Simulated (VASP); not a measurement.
# MnI3 (Pm-3m) in VASP: further runs, part 2 of 2

VASP 6.6.1.

**5. Single point, PBE+U, collinear spin, ferromagnetic start**

This run uses another cell than the first one, of 46.06 Å³/atom.

The input, INCAR:

```
  PREC = Accurate
  ENCUT = 500
  EDIFF = 1E-6
  ISMEAR = 0
  SIGMA = 0.05
  LREAL = F
  LASPH = T
  NELM = 200
  ALGO = Normal
  ISIF = 2
  LWAVE = F
  LCHARG = T
  ISPIN = 2
  MAGMOM = 4 0 0 0
  LORBIT = 11
  LMAXMIX = 4
  LDAU = T
  LDAUTYPE = 2
  LDAUL = 2 -1
  LDAUU = 3.9 0
  LDAUJ = 0 0
  LDAUPRINT = 1
  GGA = PE
  LELF = T
  LVHAR = T
  NBANDS = 29
  GGA_COMPAT = F
```

The input, KPOINTS:

```
regular mesh
0
Gamma
  3 3 3
```

The input, POSCAR:

```
MnI3
1.0
    5.6900000000      0.0000000000      0.0000000000
    0.0000000000      5.6900000000      0.0000000000
    0.0000000000      0.0000000000      5.6900000000
Mn I
1 3
Direct
    0.0000000000      0.0000000000      0.0000000000
    0.5000000000      0.0000000000      0.0000000000
    0.0000000000      0.0000000000      0.5000000000
    0.0000000000      0.5000000000      0.0000000000
```

Potentials or basis: VASP PAW PBE potentials, release 64 (Mn_pv, I).

Launch:

```
$ cat potpaw_PBE.64/Mn_pv/POTCAR potpaw_PBE.64/I/POTCAR > POTCAR
$ mpirun -np 1 vasp_std > vasp.out
```

It took 78 s on 1 thread of Intel Xeon 8259CL, shared host; peak memory 0.31 GiB.

It converged, with:

```yaml
Free_energy: -12.8296 eV
Pressure: 0.4 GPa
Band_gap_on_the_k_mesh: zero (filled and empty bands overlap)
Net_moment: 4.00 μB per cell
Site_moments: Mn +4.51; I -0.18 μB
Valence_electrons_inside_the_program's_atomic_spheres: Mn 11.24; I 4.28
```

Levels at points of the mesh, in eV from the Fermi level:
Spin up:
| k point | band 16 | band 17 | band 18 | band 19 | band 20 | band 21 | band 22 | band 23 |
| --- | --- | --- | --- | --- | --- | --- | --- | --- |
| (0.00, 0.00, 0.00) | -0.69 | -0.69 | -0.37 | -0.37 | -0.37 | 0.87 | 4.87 | 6.49 |
Spin down:
```tsv
k point	band 12	band 13	band 14	band 15	band 16	band 17	band 18	band 19
(0.00, 0.00, 0.00)	-0.87	-0.53	-0.53	-0.53	2.18	2.40	2.40	2.40
```

Eigenvalues of the final occupation matrices:
| site | spin | trace | eigenvalues |
| --- | --- | --- | --- |
| site 1 d | 1 | 4.66 | 0.92 0.92 0.94 0.94 0.94 |
| site 1 d | 2 | 0.22 | 0.02 0.02 0.02 0.08 0.08 |

Caveat: the k points lie up to 0.37 Å⁻¹ apart, too coarse for converged energies and pressures of a metal; spin-orbit coupling is left out, which moves the levels of the heavy elements. The state reached can hang on the start; a lower one may exist.

**6. Single point, PBE+U, collinear spin, ferromagnetic start**

This run uses another cell than the first one, of 47.51 Å³/atom.

The input, INCAR:

```
SYSTEM = MnI3
PREC = Accurate
ENCUT = 500
EDIFF = 1E-6
ISMEAR = 0
SIGMA = 0.05
LREAL = .FALSE.
LASPH = .TRUE.
NELM = 200
ALGO = Normal
ISIF = 2
LWAVE = .FALSE.
LCHARG = .FALSE.
ISPIN = 2
MAGMOM = 0.5 0 0 0
LORBIT = 11
LMAXMIX = 4
LDAU = .TRUE.
LDAUTYPE = 2
LDAUL = 2 -1
LDAUU = 3.9 0
LDAUJ = 0 0
LDAUPRINT = 1
GGA = PE
NBANDS = 29
GGA_COMPAT = .FALSE.
```

The input, KPOINTS:

```
regular mesh
0
G
  3 3 3
  0 0 0
```

The input, POSCAR:

```
MnI3
1.0
    5.7493017988      0.0000000000      0.0000000000
    0.0000000000      5.7493017988      0.0000000000
    0.0000000000      0.0000000000      5.7493017988
Mn I
1 3
Direct
    0.0000000000      0.0000000000      0.0000000000
    0.5000000000      0.0000000000      0.0000000000
    0.0000000000      0.0000000000      0.5000000000
    0.0000000000      0.5000000000      0.0000000000
```

Potentials or basis: VASP PAW PBE potentials, release 64 (Mn_pv, I).

Launch:

```
$ cat potpaw_PBE.64/Mn_pv/POTCAR potpaw_PBE.64/I/POTCAR > POTCAR
$ mpirun -np 1 vasp_std > vasp.out
```

OUTCAR:

```text
SYSTEM = MnI3
   PREC = Accurate
   ENCUT = 500
   EDIFF = 1E-6
   ISMEAR = 0
   LREAL = .FALSE.
   LASPH = .TRUE.
   NELM = 200
   ISIF = 2
   ISPIN = 2
   LORBIT = 11
   GGA = PE

 ion  position               nearest neighbor table
   1  0.000  0.000  0.000-   2 2.87   3 2.87   4 2.87   3 2.87   4 2.87   2 2.87
   2  0.500  0.000  0.000-   1 2.87   1 2.87
   3  0.000  0.000  0.500-   1 2.87   1 2.87
   4  0.000  0.500  0.000-   1 2.87   1 2.87

  LATTYP: Found a simple cubic cell.
 ALAT       =     5.7493017988

  Lattice vectors:

 A1 = (   5.7493017988,   0.0000000000,   0.0000000000)
 A2 = (   0.0000000000,   5.7493017988,   0.0000000000)
 A3 = (   0.0000000000,   0.0000000000,   5.7493017988)

Analysis of symmetry for initial positions (statically):
=====================================================================
[... 493 lines left out ...]

 POSITION                                       TOTAL-FORCE (eV/Angst)
 -----------------------------------------------------------------------------------
      0.00000      0.00000      0.00000         0.000000      0.000000      0.000000
      2.87465      0.00000      0.00000         0.000000      0.000000      0.000000
      0.00000      0.00000      2.87465         0.000000      0.000000      0.000000
      0.00000      2.87465      0.00000         0.000000      0.000000      0.000000
 -----------------------------------------------------------------------------------
    total drift:                                0.000000     -0.000000     -0.000000

  FREE ENERGIE OF THE ION-ELECTRON SYSTEM (eV)
  ---------------------------------------------------
  free  energy   TOTEN  =       -12.8364314883 eV

  energy  without entropy=      -12.8281269695  energy(sigma->0) =      -12.83227923

 total charge

# of ion       s       p       d       tot
------------------------------------------
    1        0.218   6.146   4.856  11.221
    2        1.512   2.751   0.010   4.274
    3        1.512   2.751   0.010   4.274
    4        1.512   2.751   0.010   4.274
--------------------------------------------------
tot          4.755  14.400   4.887  24.042

 magnetization (x)

# of ion       s       p       d       tot
------------------------------------------
    1        0.050   0.034   4.454   4.538
    2        0.001  -0.186   0.003  -0.183
    3        0.001  -0.186   0.003  -0.183
    4        0.001  -0.186   0.003  -0.183
--------------------------------------------------
tot          0.051  -0.524   4.464   3.991
```

stdout:

```text
POSCAR found type information on POSCAR MnI
 POSCAR found :  2 types and       4 ions
 scaLAPACK will be used
 LDA part: xc-table for (Slater+PW92), standard interpolation
 POSCAR, INCAR and KPOINTS ok, starting setup
 FFT: planning ... GRIDC
 FFT: planning ... GRID_SOFT
 FFT: planning ... GRID
 WAVECAR not read
 entering main loop
```

Wall time 71 s (1 thread of Intel Xeon 8259CL, shared host); peak memory 0.32 GiB.

Results:

```yaml
Free_energy: -12.8364 eV
Pressure: -0.1 GPa
Band_gap_on_the_k_mesh: zero (filled and empty bands overlap)
Net_moment: 4.00 μB per cell
Site_moments: Mn +4.54; I -0.18 μB
Valence_electrons_inside_the_program's_atomic_spheres: Mn 11.22; I 4.27
```

Levels at points of the mesh, in eV from the Fermi level:
Spin up:
```csv
k point,band 17,band 18,band 19,band 20,band 21,band 22
"(0.00, 0.00, 0.00)",-0.64,-0.34,-0.34,-0.34,0.82,4.90
```
Spin down:
| k point | band 12 | band 13 | band 14 | band 15 | band 16 | band 17 | band 18 | band 19 |
| --- | --- | --- | --- | --- | --- | --- | --- | --- |
| (0.00, 0.00, 0.00) | -0.83 | -0.52 | -0.52 | -0.52 | 2.14 | 2.50 | 2.50 | 2.50 |

Eigenvalues of the final occupation matrices:
| site | spin | trace | eigenvalues |
| --- | --- | --- | --- |
| site 1 d | 1 | 4.67 | 0.93 0.93 0.94 0.94 0.94 |
| site 1 d | 2 | 0.20 | 0.02 0.02 0.02 0.07 0.07 |

Caveat: the k points lie up to 0.36 Å⁻¹ apart, too coarse for converged energies and pressures of a metal; spin-orbit coupling is left out, which moves the levels of the heavy elements. The state reached can hang on the start; a lower one may exist.

**7. Overview**

```csv
level,potentials or basis,spin,cell,k mesh,cutoff (eV),gap on the mesh (eV),pressure (GPa),moment (μB)
PBE+U,"VASP PAW PBE potentials, release 64 (Mn_pv, I)",collinear,"a = 5.711 Å, 4 atoms",6 × 6 × 6,520,none,0.2,4.19
PBE+U,"VASP PAW PBE potentials, release 64 (Mn_pv, I)","collinear, ferromagnetic start","a = 5.749 Å, 4 atoms",6 × 6 × 6,520,none,-0.2,4.20
LDA+U,"VASP PAW LDA potentials, release 64 (Mn_pv, I)","collinear, ferromagnetic start","a = 5.749 Å, 4 atoms",6 × 6 × 6,520,none,-2.4,4.34
PBE+U,"VASP PAW PBE potentials, release 64 (Mn_pv, I)","collinear, ferromagnetic start","a = 5.690 Å, 4 atoms",3 × 3 × 3,500,none,0.4,4.00
PBE+U,"VASP PAW PBE potentials, release 64 (Mn_pv, I)","collinear, ferromagnetic start","a = 5.749 Å, 4 atoms",3 × 3 × 3,500,none,-0.1,4.00
```

Alike in all rows: task single point; Mn d U = 3.9 eV; smearing gaussian 0.05 eV.

Caveats: some runs use coarse meshes; spin-orbit coupling is left out, which moves the levels of the heavy elements.

Absolute energies hang on the potentials; compare differences alone.
